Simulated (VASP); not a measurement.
WS2, 12 atoms in the cell. The cell holds a slab with vacuum, 12 atoms: a = 6.184 Å, b = 6.184 Å, c = 22.740 Å, α = 90.00°, β = 90.00°, γ = 120.00°. 

* Program: VASP 6.6.1
* Task: single point
* Functional: PBEsol
* Dispersion: D4
* Potentials or basis: VASP PAW PBE potentials, release 64 (S, W_sv)
* Cutoff: 400 eV
* k mesh: 6 × 6 × 1
* Occupations: gaussian, width 0.04 eV
* Spin: no spin polarisation
* Dipole correction: yes
* Further INCAR settings: ALGO = Normal; EDIFF = 1e-06; NBANDS = 64; NELMDL = -8

Potentials or basis: VASP PAW PBE potentials, release 64 (S, W_sv).

Launch:

```console
$ cat potpaw_PBE.64/S/POTCAR potpaw_PBE.64/W_sv/POTCAR > POTCAR
$ mpirun -np 1 vasp_std > vasp.out
```

Hardware: 1 thread of Intel Xeon 8259CL (shared host).

Estimate the wall time of this run.

Run time: 41 min on 1 thread of Intel Xeon 8259CL (shared host), peak memory 0.8 GiB. Counts: scf iterations 28, k points 20.
